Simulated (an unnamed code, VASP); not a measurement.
Two plane-wave programs on AlFe

Contents of POSCAR:

```
AlFe
1.0
    2.8455060000      0.0000000000      0.0000000000
    0.0000000000      2.8455060000      0.0000000000
    0.0000000000      0.0000000000      2.8455060000
Al Fe
1 1
Direct
    0.0000000000      0.0000000000      0.0000000000
    0.5000000000      0.5000000000      0.5000000000
```

INCAR.step1

```
ALGO = Normal
EDIFF = 1E-4
ENCUT = 520
GGA = PE
ISMEAR = -1
LASPH = T
LCHARG = F
LREAL = F
LWAVE = T
NBANDS = 12
NELM = 60
PREC = Accurate
SIGMA = 0.08
```

File INCAR.step2:

```
ALGO = Normal
EDIFF = 1E-8
ENCUT = 520
ISIF = 2
ISMEAR = -1
ISTART = 1
LASPH = T
LCHARG = F
LEFG = T
LMIXTAU = T
LREAL = F
LWAVE = F
METAGGA = R2SCAN
NBANDS = 12
NELM = 60
PREC = Accurate
SIGMA = 0.08
```

Contents of KPOINTS:

```
k-points
0
Gamma
  14 14 14
```

Input for the unnamed code:

```yaml
crystal:
  lattice:
    - [2.845506, 0.0, 0.0]
    - [0.0, 2.845506, 0.0]
    - [0.0, 0.0, 2.845506]
  atoms:
    - { symbol: Al, position: [0.0, 0.0, 0.0] }
    - { symbol: Fe, position: [0.5, 0.5, 0.5] }
kpoints:
  mp_grid: { grid: [14, 14, 14] }
scf:
  occupations: { method: fermi_dirac, width: 0.08 }
hamiltonian:
  xc: r2scan
  pseudopotentials: { kind: paw }
output:
  forces: true
  stress: true
  eigenvalues: true
  efg: { contact_densities: true }
  write_density: true
  write_potential: true
  elf: true
  volumetric_format: npy
```

Alike in both runs: task electric field gradients; functional r2SCAN; k mesh 14 × 14 × 14; occupations fermi-dirac, width 0.08 eV; no spin polarisation.

```csv
,VASP,unnamed code
version,VASP 6.6.1,unnamed code
potentials or method,"VASP PAW PBE potentials, release 64 (Al, Fe)","PAW with the unnamed code's default frozen-core files, scalar-relativistic"
plane-wave cutoff (eV),520,500
valence electrons in the cell,11,19
```

```csv
,VASP,unnamed code,unnamed code less VASP
pressure (GPa),-0.5,-0.3,+0.17
```

VASP's potentials were made for PBE, not for r2SCAN. VASP's potentials hold 11 valence electrons a cell and the unnamed code's 19, so a difference there can come from the potentials and not from the codes.

Cost of the runs:

- unnamed code: 9.6 s of wall time on 1 thread (processor not recorded), started by `dft run input.yaml --threads 1 --pin off --max-ram 3072MiB --backend cpu --events-out ev --progress --plain --runs-dir out`.

Each run was timed once on a host shared with other jobs, which can slow it. A run may also have computed things that aren't shown. The unnamed code was a development build.
